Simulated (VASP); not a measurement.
# Nd3Si2I: vibrations by perturbation theory with PBE

Nd3Si2I:

```
CELL_PARAMETERS angstrom
4.31148 0.00000 0.00000
-2.15574 3.73385 0.00000
0.00000 0.00000 11.22985
ATOMIC_POSITIONS crystal
Nd 0.33333 0.66667 0.20887
Nd 0.00000 0.00000 0.50000
Nd 0.66667 0.33333 0.79113
Si 0.33333 0.66667 0.65797
Si 0.66667 0.33333 0.34203
I 0.00000 0.00000 0.00000
```

```yaml
Program: VASP 6.6.1
Task: vibrations by perturbation theory
Functional: PBE
Potentials_or_basis: VASP PAW PBE potentials, release 64 (Nd_3, Si, I), 4f in core
Cutoff: 500 eV
k_mesh: 12 × 12 × 4
Occupations: gaussian, width 0.1 eV
Spin: no spin polarisation
Dipole_correction: no
Further_INCAR_settings: ALGO = Normal; EDIFF = 1e-08; IBRION = 8; NSW = 1
```

| Quantity | Value |
| --- | --- |
| Highest phonon frequency at Γ, LO-TO splitting left out | 265 cm⁻¹ |

Phonon frequencies in cm⁻¹ (negative: imaginary):
```
              q point                                                frequencies
(0.000, 0.000, 0.000)  0 0 0 60 60 66 66 87 97 98 98 131 208 208 239 239 256 265
```

Wall time 39 min on 4 MPI ranks on Intel(R) Xeon(R) 6975P-C (Granite Rapids), on a shared host, peak memory 2.6 GiB a rank.

Caveat: spin-orbit coupling is left out, which moves the levels of the heavy elements; the 4f electrons are frozen in the core, so they carry no moment and show no levels; the run has no spin polarisation. Spin polarisation is off, so any magnetic state and its effect on volume and gap are missing.
